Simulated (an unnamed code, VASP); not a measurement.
W in VASP and in the unnamed code

INCAR

```
SYSTEM = W
ALGO = Fast
EDIFF = 1E-6
ENCUT = 520
GGA = PS
ISIF = 2
ISMEAR = 0
LASPH = .True.
LCHARG = .True.
LELF = .True.
LREAL = .False.
LVHAR = .True.
LWAVE = .False.
NBANDS = 13
NELM = 80
PREC = Accurate
SIGMA = 0.15
```

Contents of KPOINTS:

```
k-points
0
Gamma
  20 20 20
  0 0 0
```

File POSCAR:

```
W
1.0
    0.0000000000      2.0300000000      2.0604500000
    2.0300000000      0.0000000000      2.0604500000
    2.0300000000      2.0300000000      0.0000000000
W
1
Direct
    0.0000000000      0.0000000000      0.0000000000
```

Input for the unnamed code:

```yaml
crystal:
  lattice:
    - [0.0, 2.03, 2.06045]
    - [2.03, 0.0, 2.06045]
    - [2.03, 2.03, 0.0]
  atoms:
    - { symbol: W, position: [0.0, 0.0, 0.0] }
basis:
  ecutwfc: 420
kpoints:
  mp_grid: { grid: [20, 20, 20] }
hamiltonian:
  xc: pbesol
scf:
  occupations: { method: gaussian, width: 0.15 }
output:
  forces: true
  stress: true
  eigenvalues: true
```

Change from the starting cell: strain +0.000 along x and y, +0.015 along z, atoms carried along.

Alike in both runs: task single point; functional PBEsol; k mesh 20 × 20 × 20; occupations gaussian, width 0.15 eV; no spin polarisation.

```csv
,VASP,unnamed code
version,VASP 6.6.1,unnamed code
potentials or method,"VASP PAW PBE potentials, release 64 (W_sv)","scalar-relativistic, plane waves, PAW"
plane-wave cutoff (eV),520,420
valence electrons in the cell,14,14
```

|  | VASP | unnamed code | unnamed code less VASP |
| --- | --- | --- | --- |
| gap on the k mesh at the Fermi level (eV) | none | none | - |
| pressure (GPa) | -15.8 | -16.2 | -0.38 |
| traceless stress, the component that is largest in VASP (GPa) | 3.06 | 3.04 | -0.021 |

VASP's potentials were made for PBE, not for PBEsol. A gap of «none» marks a metal or a gap that the smearing closes.

Neither program's run includes spin-orbit coupling.

Time and hardware:

|  | VASP | unnamed code |
| --- | --- | --- |
| wall time | not given | 5.3 s |
| run on | 1 core | 1 thread |
| processor | Intel Xeon Platinum 8259CL (Skylake/Cascade Lake) | Arm Neoverse V2 |
| launch command | `mpirun -np 1 vasp_std > vasp.out` | `dft run input.yaml --threads 1 --pin off --max-ram 2560MiB --backend cpu --events-out ev --progress --plain --runs-dir out` |

Each time is that of a single run on a shared host, so it is rough. A time includes anything else that the run computed. The unnamed code was a development build. These times show the scale of the cost.
